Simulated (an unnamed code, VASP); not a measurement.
Two plane-wave programs on WS2

```
CELL_PARAMETERS angstrom
3.14973 0.00000 0.00000
-1.57487 2.72775 0.00000
0.00000 0.00000 24.54000
ATOMIC_POSITIONS crystal
S 0.66667 0.33333 0.31503
S 0.66667 0.33333 0.44230
W 0.33333 0.66667 0.37867
```

Alike in both runs: task single point; functional PBEsol; dispersion D3(BJ); k mesh 12 × 12 × 1; occupations gaussian, width 0.04 eV; no spin polarisation.

```csv
,VASP,unnamed code
version,VASP 6.6.1,unnamed code
potentials or method,"VASP PAW PBE potentials, release 64 (S, W_sv), cutoff 400 eV","scalar-relativistic, plane waves, PAW"
valence electrons in the cell,26,26
```

VASP gave:

```
gap on the k mesh at the Fermi level (eV) : 1.91
least direct gap on the mesh (eV)         : 1.91
rms of the force components (eV/Å)        : 0.023
```

Q: What did the unnamed code give for the same quantities?

A: gap on the k mesh at the Fermi level (eV): 1.91; least direct gap on the mesh (eV): 1.91; rms of the force components (eV/Å): 0.014.

VASP's potentials were made for PBE, not for PBEsol, and the unnamed code warns of the same on its side.

Neither program's run includes spin-orbit coupling.

Run times:

- unnamed code: 6.4 s of wall time on 2 threads of an Intel Xeon Platinum 8175M (Skylake/Cascade Lake), started by `dft run input.yaml --threads 2 --pin off --max-ram 5120MiB --backend cpu --events-out ev --progress --plain --runs-dir out`.

Each run was timed once on a host shared with other jobs, which can slow it. A time includes anything else that the run computed. The unnamed code was a development build. These times show the scale of the cost.
